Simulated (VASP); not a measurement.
# MgSe: single point with PBE

Crystal: MgSe.

```
Mg Se
1.0
     4.25623    0.00000    0.00000
    -2.12811    3.68600    0.00000
     0.00000    0.00000    5.41522
Mg Se
2 2
Direct
  0.33333 0.66667 0.25000
  0.66667 0.33333 0.75000
  0.00000 0.00000 0.00000
  0.00000 0.00000 0.50000
```

The cell was generated, and may not be a known phase.

```json
{
 "Program": "VASP 6.6.1",
 "Task": "single point",
 "Functional": "PBE",
 "Potentials or basis": "VASP PAW PBE potentials, release 64 (Mg, Se)",
 "Cutoff": "600 eV",
 "k mesh": "6 × 6 × 4",
 "Occupations": "gaussian, width 0.1 eV",
 "Spin": "no spin polarisation",
 "Dipole correction": "no",
 "Further INCAR settings": "ALGO = Normal; EDIFF = 1e-06; NBANDS = 16"
}
```

The pressure is 8.0 GPa and the band gap on the k mesh is zero (bands 8 and 9 overlap by 1.55 eV).

Stress tensor (GPa, compression positive):
```
 0.36  0.00  0.00
 0.00  0.36  0.00
 0.00  0.00 23.39
```

Levels at points of the mesh, in eV from the Fermi level:
```csv
k point,band 6,band 7,band 8,band 9,band 10,band 11
"(0.00, 0.00, 0.00)",-2.29,-2.29,-2.27,1.77,1.77,1.92
"(0.50, 0.00, 0.00)",-4.55,-2.85,-1.33,-0.03,2.31,2.79
"(0.00, 0.00, 0.50)",-3.83,-3.83,-3.83,-0.98,-0.98,2.97
"(0.50, 0.00, 0.50)",-4.47,-3.39,-3.39,0.02,0.02,3.78
```

Run time: 40 s on 1 thread of AMD EPYC 7R43 64-Core Processor (Zen 3), with other jobs on the host, peak memory 0.22 GiB.

Caveat: the stress differs along the axes, from 0 to 23 GPa.
